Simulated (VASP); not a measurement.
## TaBi2Te4: single point with PBE

TaBi2Te4:

```
Ta Bi Te
1.0
     2.24017    3.85705   -0.07378
    -2.18573    3.82562   -0.15617
     0.24112   -2.97864   13.77453
Ta Bi Te
1 2 4
Direct
  0.93685 0.03849 0.01922
  0.46802 0.37416 0.28444
  0.48434 0.58855 0.73191
  0.24238 0.12052 0.40000
  0.85879 0.98897 0.62708
  0.29314 0.36188 0.87957
  0.62826 0.72070 0.09959
```

```yaml
Program: VASP 6.6.1
Task: single point
Functional: PBE
Potentials_or_basis: VASP PAW PBE potentials, release 64 (Ta_pv, Bi_d, Te)
Cutoff: 400 eV
k_mesh: 4 × 4 × 1
Occupations: methfessel-paxton, width 0.15 eV
Spin: no spin polarisation
```

- Pressure: 3.8 GPa
- Largest force: 3.758 eV/Å
- Band gap on the k mesh: zero (an odd number of electrons rules out a gap without spin polarisation)

Forces on the atoms (eV/Å):
```
Ta   0.735 -0.903 -1.211
Bi   0.226  0.772 -0.628
Bi  -1.355  1.808  2.225
Te  -0.394 -0.914  0.681
Te   1.637 -1.517 -3.022
Te  -0.192 -0.365  1.622
Te  -0.658  1.119  0.332
```

Stress tensor (GPa, compression positive):
```
 5.02 -1.54 -2.81
-1.54  1.47  0.86
-2.81  0.86  4.96
```

Levels at points of the mesh, in eV from the Fermi level:
```tsv
k point	band 28	band 29	band 30	band 31	band 32	band 33	band 34	band 35	band 36	band 37
(0.00, 0.00, 0.00)	-1.74	-1.54	-1.11	-0.59	-0.22	-0.21	-0.06	0.06	0.30	0.79
(0.50, 0.00, 0.00)	-2.69	-2.23	-1.95	-1.68	-0.38	-0.07	0.04	0.32	0.57	1.33
(0.00, 0.50, 0.00)	-2.68	-2.24	-2.08	-1.70	-0.51	-0.21	0.26	0.29	0.42	1.82
(0.50, 0.50, 0.00)	-2.68	-2.45	-2.22	-1.42	-0.47	0.20	0.24	0.40	0.83	0.94
```

Wall time 120 s on 1 thread of Intel Xeon 8481C, on a shared host, peak memory 0.3 GiB.

Caveat: the k points lie up to 0.46 Å⁻¹ apart, too coarse for converged energies and pressures of a metal; spin-orbit coupling is left out, which moves the levels of the heavy elements; an odd number of electrons without spin polarisation forces a metal; a magnetic or distorted state may lie lower.
